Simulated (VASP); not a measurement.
Here is a VASP 6.6.1 calculation.

Contents of INCAR:

```
PREC     = Accurate       # precision mode
ENCUT    = 400            # plane-wave cutoff, eV
EDIFF    = 1E-6           # SCF threshold, eV
ISMEAR   = -1             # smearing method
SIGMA    = 0.1887         # smearing width, eV
LREAL    = Auto         
LASPH    = T              # aspherical terms in the spheres
NELM     = 120            # most SCF steps
ALGO     = Normal         # electronic algorithm
ISIF     = 2              # what is computed and relaxed
LWAVE    = F              # write WAVECAR
LCHARG   = T              # write CHGCAR
GGA      = PE             # functional
LELF     = T              # ELF
LVHAR    = T            
NBANDS   = 128            # bands
ISYM     = -1           
GGA_COMPAT= F
```

The input KPOINTS:

```
explicit points
1
Reciprocal
  0.25000000   0.25000000   0.25000000 1
```

Contents of POSCAR:

```
Zr3Nb6Ni11
1.0
    6.8173460000     -0.1384310000     -0.2966090000
   -0.1384310000      6.6843640000     -0.0322140000
   -0.2966090000     -0.0322140000      6.7019700000
Ni Nb Zr
11 6 3
Direct
    0.7023754686      0.9382253903      0.2483542717
    0.4026469111      0.4676986266      0.6606148851
    0.6034035676      0.2565460108      0.8464071463
    0.8401940851      0.1878904950      0.5121857949
    0.6465211028      0.6483912155      0.0496161953
    0.8410863327      0.9952051520      0.8937129403
    0.8289903192      0.6065793183      0.4482212448
    0.6261370634      0.7457652195      0.7096109008
    0.4912233779     -0.0248292069      0.5298317400
    0.1121925257      0.4710125836      0.3900674745
    0.4333706314      0.6946952920      0.3608763608
    0.8800749909      0.4644711837      0.7850250953
    0.8694700129      0.2992555999      0.1328538998
    0.4292112957      0.9430509447      0.0048933935
   -0.0198946067      0.7136869214      0.0982242223
    0.2695479576      0.4503354956     -0.0201905622
    0.4670645588      0.3341301112      0.2675567362
    0.1374622155      0.7496176223      0.6703612091
    0.1370249444      0.0507723814      0.2833730102
    0.1823101276      0.1222326796      0.7494055372
```

Potentials or basis: VASP PAW PBE potentials, release 64 (Ni, Nb_sv, Zr_sv).

The run is started by

```console
$ cat potpaw_PBE.64/Ni/POTCAR potpaw_PBE.64/Nb_sv/POTCAR potpaw_PBE.64/Zr_sv/POTCAR > POTCAR
$ mpirun -np 1 vasp_std > vasp.out
```

What does it give for the pressure?

3.9 GPa.

What does it give for the largest force?

3.619 eV/Å.

Stress tensor (GPa, compression positive):
```
 2.77 -0.57  6.05
-0.57  7.54  1.08
 6.05  1.08  1.51
```

Caveat: the atoms stand as in a frame of molecular dynamics. Spin polarisation is off, so any magnetic state and its effect on volume and gap are missing.

The PBE single point behind this (20 atoms in its input) needed 6.1 min of wall time on one MPI rank of Intel Xeon 8259CL. The host was shared with other jobs, which can slow a run.
